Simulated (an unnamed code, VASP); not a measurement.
# One calculation of CdO, two programs

```
Cd O
1.0
     0.00000   -2.34529   -2.34529
     2.34529    0.00000   -2.34529
     2.34529   -2.34529    0.00000
Cd O
1 1
Cartesian
  0.0000 0.0000 0.0000
  2.3453 -2.3453 -2.3453
```

Alike in both runs: functional PBEsol; k mesh 16 × 16 × 16; occupations gaussian, width 0.1 eV; no spin polarisation.

The unnamed code relaxed the structure, and its values are those at the end. VASP's run is a single point on that final structure, the one shown.

|  | VASP | unnamed code |
| --- | --- | --- |
| version | VASP 6.6.1 | unnamed code |
| potentials or method | VASP PAW PBE potentials, release 64 (Cd_sv_GW, O) | scalar-relativistic, plane waves, PAW |
| plane-wave cutoff (eV) | 700 | 420 |
| valence electrons in the cell | 26 | 26 |

The unnamed code gave:

- gap on the k mesh at the Fermi level (eV): none
- pressure (GPa): 0.0

Problem. What did VASP give for the same quantities?

Solution. gap on the k mesh at the Fermi level (eV): none; pressure (GPa): -0.2.

VASP's potentials were made for PBE, not for PBEsol. A gap of «none» marks a metal or a gap that the smearing closes. With one functional, cell and mesh, what is left measures potentials, basis and numerics.

How long it took:

- unnamed code: 6.6 s of wall time on 2 threads of an Intel Xeon Platinum 8375C (Ice Lake), started by `dft run input.yaml --threads 2 --pin off --max-ram 5120MiB --backend cpu --events-out ev --progress --plain --runs-dir out`.

Each time is that of a single run on a host shared with other jobs, which can slow it. The unnamed code's time covers its whole relaxation, of 4 steps. The unnamed code was a development build. These times show the scale of the cost.
